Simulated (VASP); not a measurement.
# YS2 (Fd-3m) in VASP: single point with PBE

Aim: the single point of YS2 with PBE.

Program: VASP 6.6.1. These are calculated values, not measurements. Logs are shortened: lines on timing, memory, paths and dates and some standing lists are left out, and cuts for length are marked.

## Step 1: The cell of the first run

The structure is cubic, space group Fd-3m (No. 227). Conventional cell: a = 7.898 Å, b = 7.898 Å, c = 7.898 Å, α = 90.00°, β = 90.00°, γ = 90.00°. Y (site symmetry -43m) has 12 S at 3.27 Å and 4 Y at 3.42 Å within 4.3 Å. Within 3.7 Å of S (site symmetry -3m) lie 6 S at 2.79 Å and 6 Y at 3.27 Å.

## Step 2: Single point, PBE

Contents of INCAR:

```
PREC     = Accurate       # precision mode
ENCUT    = 500            # plane-wave cutoff, eV
EDIFF    = 1E-6           # SCF threshold, eV
ISMEAR   = -1             # smearing method
SIGMA    = 0.1            # smearing width, eV
LREAL    = False          # projectors in reciprocal space
LASPH    = True           # aspherical terms in the spheres
NELM     = 120            # most SCF steps
ALGO     = Normal         # electronic algorithm
ISIF     = 2              # what is computed and relaxed
LWAVE    = False          # write WAVECAR
LCHARG   = False          # write CHGCAR
GGA      = PE             # functional
NBANDS   = 32             # bands
GGA_COMPAT= False
```

Contents of KPOINTS:

```
Automatic mesh
0
Gamma
  4 4 4
```

Contents of POSCAR:

```
YS2
1.0
    0.0000000000      3.9492096760      3.9492096760
    3.9492096760      0.0000000000      3.9492096760
    3.9492096760      3.9492096760      0.0000000000
Y S
2 4
Direct
    0.0000000000      0.0000000000      0.0000000000
    0.2500000000      0.2500000000      0.2500000000
    0.6250000000      0.6250000000      0.6250000000
    0.1250000000      0.6250000000      0.6250000000
    0.6250000000      0.1250000000      0.6250000000
    0.6250000000      0.6250000000      0.1250000000
```

Potentials or basis: VASP PAW PBE potentials, release 64 (Y_sv, S).

Launch:

```
$ cat potpaw_PBE.64/Y_sv/POTCAR potpaw_PBE.64/S/POTCAR > POTCAR
$ mpirun -np 1 vasp_std > vasp.out
```

OUTCAR:

```text
PREC = Accurate
   ENCUT = 500
   EDIFF = 1E-6
   ISMEAR = -1
   LREAL = False
   LASPH = True
   NELM = 120
   ISIF = 2
   GGA = PE

 ion  position               nearest neighbor table
   1  0.000  0.000  0.000-   3 3.27   5 3.27   6 3.27   3 3.27   4 3.27   6 3.27   3 3.27   4 3.27
                             5 3.27   4 3.27   5 3.27   6 3.27   2 3.42   2 3.42   2 3.42   2 3.42
   2  0.250  0.250  0.250-   4 3.27   5 3.27   6 3.27   3 3.27   4 3.27   5 3.27   3 3.27   4 3.27
                             6 3.27   3 3.27   5 3.27   6 3.27   1 3.42   1 3.42   1 3.42   1 3.42
   3  0.625  0.625  0.625-   4 2.79   5 2.79   6 2.79   6 2.79   5 2.79   4 2.79   1 3.27   2 3.27
                             1 3.27   2 3.27   1 3.27   2 3.27
   4  0.125  0.625  0.625-   3 2.79   6 2.79   5 2.79   3 2.79   5 2.79   6 2.79   2 3.27   1 3.27
                             1 3.27   2 3.27   2 3.27   1 3.27
   5  0.625  0.125  0.625-   3 2.79   6 2.79   3 2.79   4 2.79   6 2.79   4 2.79   2 3.27   1 3.27
                             2 3.27   2 3.27   1 3.27   1 3.27
   6  0.625  0.625  0.125-   3 2.79   3 2.79   4 2.79   5 2.79   5 2.79   4 2.79   1 3.27   2 3.27
                             1 3.27   2 3.27   1 3.27   2 3.27

  LATTYP: Found a face centered cubic cell.
 ALAT       =     7.8984193520

  Lattice vectors:

 A1 = (   0.0000000000,   3.9492096760,   3.9492096760)
 A2 = (   3.9492096760,   0.0000000000,   3.9492096760)
 A3 = (   3.9492096760,   3.9492096760,   0.0000000000)

Analysis of symmetry for initial positions (statically):
=====================================================================
 Subroutine PRICEL returns:
 Original cell was already a primitive cell.

 Routine SETGRP: Setting up the symmetry group for a
 face centered cubic supercell.

 Subroutine GETGRP returns: Found 48 space group operations
 (whereof 24 operations were pure point group operations)
 out of a pool of 48 trial point group operations.

The static configuration has the point symmetry T_d .
 The point group associated with its full space group is O_h .

Analysis of symmetry for dynamics (positions and initial velocities):
=====================================================================
 Subroutine PRICEL returns:
 Original cell was already a primitive cell.

 Routine SETGRP: Setting up the symmetry group for a
 face centered cubic supercell.

 Subroutine GETGRP returns: Found 48 space group operations
 (whereof 24 operations were pure point group operations)
 out of a pool of 48 trial point group operations.

The dynamic configuration has the point symmetry T_d .
 The point group associated with its full space group is O_h .

[... 94 lines left out ...]
   NFREE  =      0    steps in history (QN), initial steepest desc. (CG)
   ISIF   =      2    stress and relaxation
   ISYM   =      2    0-nonsym 1-usesym 2-fastsym
   POTIM  = 0.5000    time-step for ionic-motion
   TEBEG  =    0.0;   TEEND  =   0.0 temperature during run
   PSTRESS=    0.0 pullay stress
   NELECT =      46.0000    total number of electrons
   NUPDOWN=      -1.0000    fix difference up-down
   EMIN   =  10.00;   EMAX   =-10.00  energy-range for DOS
   EFERMI =   0.00;   METHOD = LEGACY
   ISMEAR =    -1;   SIGMA  =   0.10  broadening in eV -4-tet -1-fermi 0-gaus
   EFERMI_NEDOS =   21; number of points for ismear=-14 and -15
   IALGO  =     38    algorithm
   IMIX   =      4    mixing-type and parameters
     AMIX     =   0.40;   BMIX     =  1.00
     AMIX_MAG =   1.60;   BMIX_MAG =  1.00
  volume/ion in A,a.u.               =      20.53       138.55
  Fermi-wavevector in a.u.,A,eV,Ry     =   1.178892  2.227782 18.909182  1.389786
  Thomas-Fermi vector in A             =   2.315212
   LORBIT       =      0    0 simple, 1 ext, 2 COOP (PROOUT), +10 PAW based schemes
   GGA     = PE    functional components
   LHFCALC =     F    Hartree Fock is set to
   AEXX    =    0.0000 exact exchange contribution
   IVDW    =     0    specifies the selected vdW correction
   LEPSILON=     F    determine dielectric tensor
   LRPA    =     F    only Hartree local field effects (RPA)
 non-spin polarized calculation
  energy-cutoff  :      500.00
  volume of cell :      123.19
 maximum number of plane-waves:      3156
 NGX is ok and might be reduce to    42

 number of electron      45.9999997 magnetization

 Free energy of the ion-electron system (eV)
  ---------------------------------------------------
  ext. energy  EPLUGINS =         0.00000000
  ---------------------------------------------------
  free energy    TOTEN  =       -29.90490853 eV

  energy without entropy =      -29.68665356  energy(sigma->0) =      -29.79578105

 E-fermi :   6.3287     XC(G=0): -10.4239

 val. band max:        6.3182816607   @ k =   0.2500   0.2500   0.0000
 cond. band min:       6.3321817666   @ k =   0.5000   0.5000   0.0000
 fundamental gap:      0.0139001059
 Fermi energy:         6.3286795423

 k-point     1 :       0.0000    0.0000    0.0000
  band No.  band energies     occupation
      1     -37.5275      2.00000
      2     -37.4524      2.00000
      3     -17.5721      2.00000
      4     -17.5721      2.00000
      5     -17.5721      2.00000
      6     -17.3466      2.00000
[... 269 lines left out ...]
     31       9.1616      0.00000
     32       9.1616      0.00000

------------------------ aborting loop because EDIFF is reached ----------------------------------------

  FORCE on cell =-STRESS in cart. coord.  units (eV):
  Direction    XX          YY          ZZ          XY          YZ          ZX
  --------------------------------------------------------------------------------------
  -------------------------------------------------------------------------------------
  Total       -1.5301310     -1.5301310     -1.5301310     -0.0000000     -0.0000000     -0.0000000
  in kB      -19.9011710    -19.9011710    -19.9011710     -0.0000000     -0.0000000     -0.0000000
  external PRESSURE =     -19.9011710 kB  Pullay stress =       0.0000000 kB

 VOLUME and BASIS-vectors are now :
 -----------------------------------------------------------------------------
  energy-cutoff  :      500.00
  volume of cell :      123.19
      direct lattice vectors                 reciprocal lattice vectors
     0.000000000  3.949209676  3.949209676    -0.126607610  0.126607610  0.126607610
     3.949209676  0.000000000  3.949209676     0.126607610 -0.126607610  0.126607610
     3.949209676  3.949209676  0.000000000     0.126607610  0.126607610 -0.126607610

 POSITION                                       TOTAL-FORCE (eV/Angst)
 -----------------------------------------------------------------------------------
      0.00000      0.00000      0.00000         0.000000     -0.000000     -0.000000
      1.97460      1.97460      1.97460        -0.000000      0.000000      0.000000
      4.93651      4.93651      4.93651         0.000000      0.000000     -0.000000
      4.93651      2.96191      2.96191         0.000000      0.000000     -0.000000
      2.96191      4.93651      2.96191         0.000000      0.000000     -0.000000
      2.96191      2.96191      4.93651         0.000000      0.000000     -0.000000
 -----------------------------------------------------------------------------------
    total drift:                               -0.000000     -0.000000      0.000000

  FREE ENERGIE OF THE ION-ELECTRON SYSTEM (eV)
  ---------------------------------------------------
  free  energy   TOTEN  =       -29.9049085316 eV

  energy  without entropy=      -29.6866535588  energy(sigma->0) =      -29.79578105
```

OSZICAR:

```text
N       E                     dE             d eps       ncg     rms          rms(c)
DAV:   1     0.239868732636E+03    0.23987E+03   -0.21718E+04   512   0.131E+03
DAV:   2    -0.127632597614E+02   -0.25263E+03   -0.24007E+03   624   0.283E+02
DAV:   3    -0.325991319184E+02   -0.19836E+02   -0.19076E+02   824   0.608E+01
DAV:   4    -0.332900046475E+02   -0.69087E+00   -0.68433E+00   728   0.106E+01
DAV:   5    -0.333040210733E+02   -0.14016E-01   -0.14011E-01   752   0.140E+00    0.220E+01
DAV:   6    -0.307590325157E+02    0.25450E+01   -0.10037E+01   648   0.105E+01    0.271E+01
DAV:   7    -0.299648942403E+02    0.79414E+00   -0.30511E+00   704   0.493E+00    0.158E+01
DAV:   8    -0.300630721493E+02   -0.98178E-01   -0.80896E-01   600   0.350E+00    0.381E+00
DAV:   9    -0.299088109990E+02    0.15426E+00   -0.47733E-01   656   0.211E+00    0.587E-01
DAV:  10    -0.299058070451E+02    0.30040E-02   -0.37645E-02   656   0.676E-01    0.358E-01
DAV:  11    -0.299051336513E+02    0.67339E-03   -0.15825E-03   744   0.150E-01    0.202E-01
DAV:  12    -0.299049069933E+02    0.22666E-03   -0.83176E-04   688   0.848E-02    0.803E-02
DAV:  13    -0.299049075682E+02   -0.57493E-06   -0.52399E-05   648   0.292E-02    0.423E-02
DAV:  14    -0.299049116292E+02   -0.40609E-05   -0.13145E-05   632   0.108E-02    0.219E-02
DAV:  15    -0.299049087449E+02    0.28843E-05   -0.14193E-05   584   0.990E-03    0.483E-03
DAV:  16    -0.299049085316E+02    0.21333E-06   -0.68171E-07   400   0.337E-03
   1 F= -.29904909E+02 E0= -.29795781E+02  d E =-.218255E+00
```

It took 64 s on 1 thread of Intel Xeon 8481C, shared host; peak memory 0.27 GiB.

Results:

```
Free energy            : -29.9049 eV
Pressure               : -2.0 GPa
Band gap on the k mesh : zero (bands 23 and 24 overlap by 0.57 eV)
```
